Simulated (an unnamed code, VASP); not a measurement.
**Al: VASP beside the unnamed code**

```xyz
1
Lattice="0.0000 1.9916 1.9916 1.9916 0.0000 1.9916 1.9916 1.9916 0.0000" Properties=species:S:1:pos:R:3 pbc="T T T"
Al    0.0000    0.0000    0.0000
```

Alike in both runs: task single point; functional LDA; k mesh 20 × 20 × 20; occupations fermi-dirac, width 0.1 eV; no spin polarisation.

|  | VASP | unnamed code |
| --- | --- | --- |
| version | VASP 6.6.1 | unnamed code |
| potentials or method | VASP PAW LDA potentials, release 64 (Al), cutoff 520 eV | plane waves (420 eV) with PAW, scalar-relativistic |
| valence electrons in the cell | 3 | 3 |

```tsv
	VASP	unnamed code	unnamed code less VASP
pressure (GPa)	0.1	0.0	-0.07
```

LDA's correlation is that of Perdew and Zunger in VASP and of Perdew and Wang (1992) in the unnamed code.

Time and hardware:

- unnamed code: 0.92 s of wall time on 2 threads of an Arm Neoverse V1, started by `dft run input.yaml --threads 2 --pin off --max-ram 5120MiB --backend cpu --events-out ev --progress --plain --runs-dir out`.

Each time is that of a single run on a shared host, so it is rough. A run may also have computed things that aren't shown. The unnamed code was a development build.
